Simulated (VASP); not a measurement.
# SbP in VASP: single point with PBE+D3(BJ)

Aim: the single point of SbP with PBE+D3(BJ).

Program: VASP 6.6.1. These are calculated values, not measurements. Logs are shortened: lines on timing, memory, paths and dates and some standing lists are left out, and cuts for length are marked.

**1. The cell of the first run**

The cell holds a slab with vacuum, 4 atoms: a = 3.696 Å, b = 3.696 Å, c = 20.385 Å, α = 90.00°, β = 90.00°, γ = 120.00°.

**2. Single point, PBE+D3(BJ) (layers slid over each other)**

Contents of INCAR:

```
  PREC = Accurate
  ENCUT = 400
  EDIFF = 1E-6
  ISMEAR = 0
  SIGMA = 0.05
  LREAL = False
  LASPH = True
  NELM = 120
  ALGO = Normal
  ISIF = 2
  LWAVE = False
  LCHARG = False
  LDIPOL = True
  IDIPOL = 3
  DIPOL = 0.5 0.5 0.396
  GGA = PE
  IVDW = 12
  NBANDS = 18
  GGA_COMPAT = False
  NELMDL = -8
```

Contents of KPOINTS:

```
regular mesh
0
Gamma
  9 9 1
```

Contents of POSCAR:

```
SbP
1.0
    3.6961416614      0.0000000000      0.0000000000
   -1.8480708307      3.2009525747      0.0000000000
    0.0000000000      0.0000000000     20.3851464766
P Sb
2 2
Direct
    0.3333333333      0.6666666667      0.2915148657
    0.6666666667      0.6666666667      0.5707659001
    0.6666666667      0.3333333333      0.2207489657
    0.3333333333      1.0000000000      0.5000000000
```

Potentials or basis: VASP PAW PBE potentials, release 64 (P, Sb).

The run is started by

```bash
cat potpaw_PBE.64/P/POTCAR potpaw_PBE.64/Sb/POTCAR > POTCAR
mpirun -np 1 vasp_std > vasp.out
```

OUTCAR:

```text
PREC = Accurate
   ENCUT = 400
   EDIFF = 1E-6
   ISMEAR = 0
   LREAL = False
   LASPH = True
   NELM = 120
   ISIF = 2
   GGA = PE
   IVDW = 12
   NELMDL = -8
 IVDW          = 12

 ion  position               nearest neighbor table
   1  0.333  0.667  0.292-   3 2.58   3 2.58   3 2.58
   2  0.667  0.667  0.571-   4 2.58   4 2.58   4 2.58
   3  0.667  0.333  0.221-   1 2.58   1 2.58   1 2.58
   4  0.333  0.000  0.500-   2 2.58   2 2.58   2 2.58

  LATTYP: Found a hexagonal cell.
 ALAT       =     3.6961416614
 C/A-ratio  =     5.5152503189

  Lattice vectors:

 A1 = (   3.6961416614,   0.0000000000,   0.0000000000)
 A2 = (  -1.8480708307,   3.2009525747,   0.0000000000)
 A3 = (   0.0000000000,   0.0000000000,  20.3851464766)

Analysis of symmetry for initial positions (statically):
=====================================================================
 Subroutine PRICEL returns:
 Original cell was already a primitive cell.

 Routine SETGRP: Setting up the symmetry group for a
 hexagonal supercell.

 Subroutine GETGRP returns: Found  1 space group operations
 (whereof  1 operations were pure point group operations)
 out of a pool of 24 trial point group operations.

The static configuration has the point symmetry C_1 .

Analysis of symmetry for dynamics (positions and initial velocities):
=====================================================================
 Subroutine PRICEL returns:
 Original cell was already a primitive cell.

 Routine SETGRP: Setting up the symmetry group for a
 hexagonal supercell.

 Subroutine GETGRP returns: Found  1 space group operations
 (whereof  1 operations were pure point group operations)
 out of a pool of 24 trial point group operations.

The dynamic configuration has the point symmetry C_1 .

 Subroutine INISYM returns: Found  1 space group operations
 (whereof  1 operations are pure point group operations),
 and found     1 'primitive' translations

----------------------------------------------------------------------------------------

                                     Primitive cell

  volume of cell :     241.1802

  direct lattice vectors                    reciprocal lattice vectors
     3.696141661  0.000000000  0.000000000     0.270552401  0.156203501  0.000000000
    -1.848070831  3.200952575  0.000000000     0.000000000  0.312407003  0.000000000
     0.000000000  0.000000000 20.385146477     0.000000000  0.000000000  0.049055326

  length of vectors
     3.696141661  3.696141661 20.385146477     0.312407003  0.312407003  0.049055326

  position of ions in fractional coordinates (direct lattice)
     0.333333333  0.666666667  0.291514866
     0.666666667  0.666666667  0.570765900
     0.666666667  0.333333333  0.220748966
     0.333333333  0.000000000  0.500000000

  ion indices of the primitive-cell ions
   primitive index   ion index
                 1           1
                 2           2
                 3           3
                 4           4

----------------------------------------------------------------------------------------

 KPOINTS: regular mesh

Automatic generation of k-mesh.
 Grid dimensions read from file:
 generate k-points for:    9    9    1

 Generating k-lattice:

  Cartesian coordinates                     Fractional coordinates (reciprocal lattice)
     0.030061378  0.017355945  0.000000000     0.111111111  0.000000000  0.000000000
     0.000000000  0.034711889  0.000000000     0.000000000  0.111111111  0.000000000
     0.000000000  0.000000000  0.049055326     0.000000000  0.000000000  1.000000000

  Length of vectors
     0.034711889  0.034711889  0.049055326

  Shift w.r.t. Gamma in fractional coordinates (k-lattice)
     0.000000000  0.000000000  0.000000000

 Subroutine IBZKPT returns following result:
 ===========================================

 Found     41 irreducible k-points:

 Following reciprocal coordinates:
            Coordinates               Weight
  0.000000  0.000000  0.000000      1.000000
  0.111111 -0.000000  0.000000      2.000000
  0.000000  0.111111  0.000000      2.000000
 -0.111111  0.111111  0.000000      2.000000
  0.222222 -0.000000  0.000000      2.000000
  0.000000  0.222222  0.000000      2.000000
[... 16 lines left out ...]
  0.333333  0.111111  0.000000      2.000000
 -0.111111  0.444444  0.000000      2.000000
 [... further k-points ...]
   k-points           NKPTS =     41   k-points in BZ     NKDIM =     41   number of bands    NBANDS=     18
   number of dos      NEDOS =    301   number of ions     NIONS =      4
   total plane-waves  NPLWV =  80640
   dimension x,y,z NGX =    24 NGY =   24 NGZ =  140
   dimension x,y,z NGXF=    48 NGYF=   48 NGZF=  280
   ions per type =               2   2
   NGX,Y,Z   is equivalent  to a cutoff of  10.79, 10.79, 11.42 a.u.
   NGXF,Y,Z  is equivalent  to a cutoff of  21.59, 21.59, 22.83 a.u.
 SYSTEM =  unknown system
   PREC   = accura    normal or accurate (medium, high low for compatibility)
   ISTART =      0    job   : 0-new  1-cont  2-samecut
   ICHARG =      2    charge: 1-file 2-atom 10-const
   ISPIN  =      1    spin polarized calculation?
   LNONCOLLINEAR =      F non collinear calculations
   LSORBIT =      F    spin-orbit coupling
   LASPH  =      T    aspherical Exc in radial PAW
   ENCUT  =  400.0 eV  29.40 Ry    5.42 a.u.   6.03  6.03 33.24*2*pi/ulx,y,z
   NELM   =    120;   NELMIN=  2; NELMDL= -8     # of ELM steps
   EDIFF  = 0.1E-05   stopping-criterion for ELM
   LREAL  =      F    real-space projection
   EDIFFG = 0.1E-04   stopping-criterion for IOM
   NSW    =      0    number of steps for IOM
   IBRION =     -1    ionic relax: 0-MD 1-quasi-New 2-CG
   NFREE  =      0    steps in history (QN), initial steepest desc. (CG)
   ISIF   =      2    stress and relaxation
   ISYM   =      2    0-nonsym 1-usesym 2-fastsym
   POTIM  = 0.5000    time-step for ionic-motion
   TEBEG  =    0.0;   TEEND  =   0.0 temperature during run
   PSTRESS=    0.0 pullay stress
   NELECT =      20.0000    total number of electrons
   NUPDOWN=      -1.0000    fix difference up-down
   EMIN   =  10.00;   EMAX   =-10.00  energy-range for DOS
   EFERMI =   0.00;   METHOD = LEGACY
   ISMEAR =     0;   SIGMA  =   0.05  broadening in eV -4-tet -1-fermi 0-gaus
   EFERMI_NEDOS =   21; number of points for ismear=-14 and -15
   IALGO  =     38    algorithm
   IMIX   =      4    mixing-type and parameters
     AMIX     =   0.40;   BMIX     =  1.00
     AMIX_MAG =   1.60;   BMIX_MAG =  1.00
  volume/ion in A,a.u.               =      60.30       406.89
  Fermi-wavevector in a.u.,A,eV,Ry     =   0.713900  1.349076  6.934260  0.509654
  Thomas-Fermi vector in A             =   1.801659
   LORBIT       =      0    0 simple, 1 ext, 2 COOP (PROOUT), +10 PAW based schemes
   GGA     = PE    functional components
   LHFCALC =     F    Hartree Fock is set to
   AEXX    =    0.0000 exact exchange contribution
   IVDW    =    12    specifies the selected vdW correction
   LEPSILON=     F    determine dielectric tensor
   LRPA    =     F    only Hartree local field effects (RPA)
 non-spin polarized calculation
 Gauss-broadening in eV      SIGMA  =   0.05
  energy-cutoff  :      400.00
  volume of cell :      241.18
 maximum number of plane-waves:      4440
   NGX = 13   NGY = 13   NGZ = 67

 number of electron      19.9999998 magnetization

 dipolmoment           0.000000      0.000000      0.092802 electrons x Angstroem

 Free energy of the ion-electron system (eV)
  ---------------------------------------------------
  ext. energy  EPLUGINS =         0.00000000
  ---------------------------------------------------
  free energy    TOTEN  =       -18.46140132 eV

  energy without entropy =      -18.46140132  energy(sigma->0) =      -18.46140132

 E-fermi :  -0.2517     XC(G=0):  -4.8279

 val. band max:       -0.5122384188   @ k =   0.0000   0.0000   0.0000
 cond. band min:       0.4708357057   @ k =   0.0000   0.3333   0.0000
 fundamental gap:      0.9830741245
 Fermi energy:        -0.2517076627

 k-point     1 :       0.0000    0.0000    0.0000
  band No.  band energies     occupation
      1     -13.5885      2.00000
      2     -12.9310      2.00000
      3      -7.4468      2.00000
      4      -6.7572      2.00000
      5      -1.8057      2.00000
      6      -1.1708      2.00000
[... 10 lines left out ...]
     17       3.5571      0.00000
     18       4.9005      0.00000

 k-point     2 :       0.1111   -0.0000    0.0000
  band No.  band energies     occupation
      1     -13.4270      2.00000
      2     -12.7695      2.00000
      3      -7.3920      2.00000
      4      -6.7057      2.00000
      5      -2.3312      2.00000
      6      -1.7716      2.00000
[... 10 lines left out ...]
     17       3.7873      0.00000
     18       5.0662      0.00000

 k-point     3 :       0.0000    0.1111    0.0000
  band No.  band energies     occupation
      1     -13.4270      2.00000
      2     -12.7695      2.00000
      3      -7.3918      2.00000
      4      -6.7059      2.00000
      5      -2.3314      2.00000
      6      -1.7769      2.00000
[... 10 lines left out ...]
     17       3.7893      0.00000
     18       5.0658      0.00000

 k-point     4 :      -0.1111    0.1111    0.0000
  band No.  band energies     occupation
      1     -13.4270      2.00000
      2     -12.7695      2.00000
      3      -7.3918      2.00000
      4      -6.7059      2.00000
      5      -2.3314      2.00000
      6      -1.7736      2.00000
[... 375 lines left out ...]
      4      -6.9531      2.00000
      5      -4.3205      2.00000
      6      -3.6450      2.00000
[... 10 lines left out ...]
     17       4.6792      0.00000
     18       5.6216      0.00000

 k-point    23 :       0.3333    0.1111    0.0000
  band No.  band energies     occupation
      1     -11.6546      2.00000
      2     -10.9966      2.00000
      3      -8.5109      2.00000
      4      -7.8529      2.00000
      5      -4.4496      2.00000
      6      -3.7764      2.00000
[... 10 lines left out ...]
     17       5.0889      0.00000
     18       5.7568      0.00000

 k-point    24 :      -0.1111    0.4444    0.0000
  band No.  band energies     occupation
      1     -11.6546      2.00000
      2     -10.9967      2.00000
      3      -8.5106      2.00000
      4      -7.8530      2.00000
      5      -4.4483      2.00000
      6      -3.7800      2.00000
[... 10 lines left out ...]
     17       5.0942      0.00000
     18       5.7674      0.00000

 [... further k-points ...]

------------------------ aborting loop because EDIFF is reached ----------------------------------------

 vacuum level on the upper side and lower side of the slab       (xc-potential included)         0.569        -0.809

 Edisp (eV)   -1.02846

 E8    (eV) :    -0.4535

  FORCE on cell =-STRESS in cart. coord.  units (eV):
  Direction    XX          YY          ZZ          XY          YZ          ZX
  --------------------------------------------------------------------------------------
  -------------------------------------------------------------------------------------
  Total      -0.09094    -0.06833    -0.29531    -0.01403     0.04928    -0.02636
  in kB      -0.60411    -0.45390    -1.96177    -0.09319     0.32739    -0.17512
  external pressure =       -1.01 kB  Pullay stress =        0.00 kB

 VOLUME and BASIS-vectors are now :
 -----------------------------------------------------------------------------
  energy-cutoff  :      400.00
  volume of cell :      241.18
      direct lattice vectors                 reciprocal lattice vectors
     3.696141661  0.000000000  0.000000000     0.270552401  0.156203501  0.000000000
    -1.848070831  3.200952575  0.000000000     0.000000000  0.312407003  0.000000000
     0.000000000  0.000000000 20.385146477     0.000000000  0.000000000  0.049055326

 POSITION                                       TOTAL-FORCE (eV/Angst)
 -----------------------------------------------------------------------------------
     -0.00000      2.13397      5.94257         0.001538     -0.005065      0.111055
      1.23205      2.13397     11.63515        -0.000887      0.002883      0.040570
      1.84807      1.06698      4.50000         0.003210     -0.004230     -0.024376
      1.23205      0.00000     10.19257        -0.003862      0.006413     -0.127249
 -----------------------------------------------------------------------------------
    total drift:                               -0.000031      0.000070     -0.000573

  FREE ENERGIE OF THE ION-ELECTRON SYSTEM (eV)
  ---------------------------------------------------
  free  energy   TOTEN  =       -19.4898627235 eV

  energy  without entropy=      -19.4898627235  energy(sigma->0) =      -19.48986272

 vacuum level on the upper side and lower side of the slab         5.296         3.852
```

It took 3.4 min on 1 thread of Intel Xeon 8481C, shared host; peak memory 0.32 GiB.

Results:

* Free energy: -19.4899 eV
* Largest force: 0.127 eV/Å
* Band gap on the k mesh: 0.98 eV (least direct gap 1.49 eV)
* Dispersion energy per atom: -0.257 eV

Forces in eV/Å, atoms in the order of the input:
```
P    0.002 -0.005  0.111
P   -0.001  0.003  0.041
Sb   0.003 -0.004 -0.024
Sb  -0.004  0.006 -0.127
```

Caveat: the cell differs from its parent crystal (layers slid over each other); spin-orbit coupling is left out, which moves the levels of the heavy elements.
